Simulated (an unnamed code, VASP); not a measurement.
## One calculation of Ta2N, two programs

INCAR

```
PREC = Accurate
ENCUT = 520
EDIFF = 1E-6
ISMEAR = 0
SIGMA = 0.15
LREAL = False
LASPH = True
NELM = 60
ALGO = Normal
ISIF = 2
LWAVE = False
LCHARG = False
GGA = CA
NBANDS = 50
```

File KPOINTS:

```
Automatic mesh
0
Gamma
  9 9 8
```

File POSCAR:

```
Ta2N
1.0
    5.2288597096      0.0000000000      0.0000000000
   -2.6144298548      4.5283253413      0.0000000000
    0.0000000000      0.0000000000      4.8835331142
Ta N
6 3
Direct
    0.6908347477      0.6908347477      0.7526041962
    0.0000000000      0.3091652523      0.7526041962
    0.3091652523      0.0000000000      0.7526041962
    0.3091652523      0.3091652523      0.2473958038
    0.0000000000      0.6908347477      0.2473958038
    0.6908347477      0.0000000000      0.2473958038
    0.6666666667      0.3333333333      0.5000000000
    0.3333333333      0.6666666667      0.5000000000
    0.0000000000      0.0000000000      0.0000000000
```

Input for the unnamed code:

```yaml
crystal:
  lattice:
    - [5.2288597096, 0.0, 0.0]
    - [-2.6144298548, 4.5283253413, 0.0]
    - [0.0, 0.0, 4.8835331142]
  atoms:
    - { symbol: Ta, position: [0.6908347477, 0.6908347477, 0.7526041962] }
    - { symbol: Ta, position: [0.0, 0.3091652523, 0.7526041962] }
    - { symbol: Ta, position: [0.3091652523, 0.0, 0.7526041962] }
    - { symbol: Ta, position: [0.3091652523, 0.3091652523, 0.2473958038] }
    - { symbol: Ta, position: [0.0, 0.6908347477, 0.2473958038] }
    - { symbol: Ta, position: [0.6908347477, 0.0, 0.2473958038] }
    - { symbol: "N", position: [0.6666666667, 0.3333333333, 0.5] }
    - { symbol: "N", position: [0.3333333333, 0.6666666667, 0.5] }
    - { symbol: "N", position: [0.0, 0.0, 0.0] }
basis:
  ecutwfc: 520.0
kpoints:
  mp_grid: { grid: [9, 9, 8] }
hamiltonian:
  xc: lda
  pseudopotentials: { kind: paw, paw: { folder: soft_1 } }
scf:
  occupations: { method: gaussian, width: 0.15 }
output:
  forces: true
  stress: true
  eigenvalues: true
```

Alike in both runs: task single point; functional LDA; k mesh 9 × 9 × 8; occupations gaussian, width 0.15 eV; no spin polarisation.

|  | VASP | unnamed code |
| --- | --- | --- |
| version | VASP 6.6.1 | unnamed code |
| potentials or method | VASP PAW LDA potentials, release 64 (Ta_pv, N), cutoff 520 eV | scalar-relativistic, plane waves, PAW |
| valence electrons in the cell | 81 | 93 |

|  | VASP | unnamed code | unnamed code less VASP |
| --- | --- | --- | --- |
| gap on the k mesh at the Fermi level (eV) | none | none | - |
| pressure (GPa) | 8.0 | 6.3 | -1.67 |
| traceless stress, the component that is largest in VASP (GPa) | -2.06 | -2.09 | -0.029 |
| rms of the force components (eV/Å) | 1.974 | 1.953 | -0.0202 |

LDA's correlation is that of Perdew and Zunger in VASP and of Perdew and Wang (1992) in the unnamed code. Atom by atom the forces differ by 0.021 eV/Å (rms over components). A gap of «none» marks a metal or a gap that the smearing closes. VASP's potentials hold 81 valence electrons a cell and the unnamed code's 93, so a difference there can come from the potentials and not from the codes.

Spin-orbit coupling is off throughout.

Time and hardware:

|  | unnamed code | VASP |
| --- | --- | --- |
| wall time | 8.3 s | not given |
| run on | 4 threads | 1 core |
| processor | AMD EPYC 7R43 (Zen 3) | Intel Xeon 6975P-C (Granite Rapids) |
| launch command | `dft run input.yaml --threads 4 --pin off --max-ram 8192MiB --backend cpu --events-out ev --progress --plain --runs-dir out` | `mpirun -np 1 vasp_std > vasp.out` |

Each run was timed once on a shared host, so it is rough. A run may also have computed things that aren't shown. The unnamed code was a development build. These times show the scale of the cost.
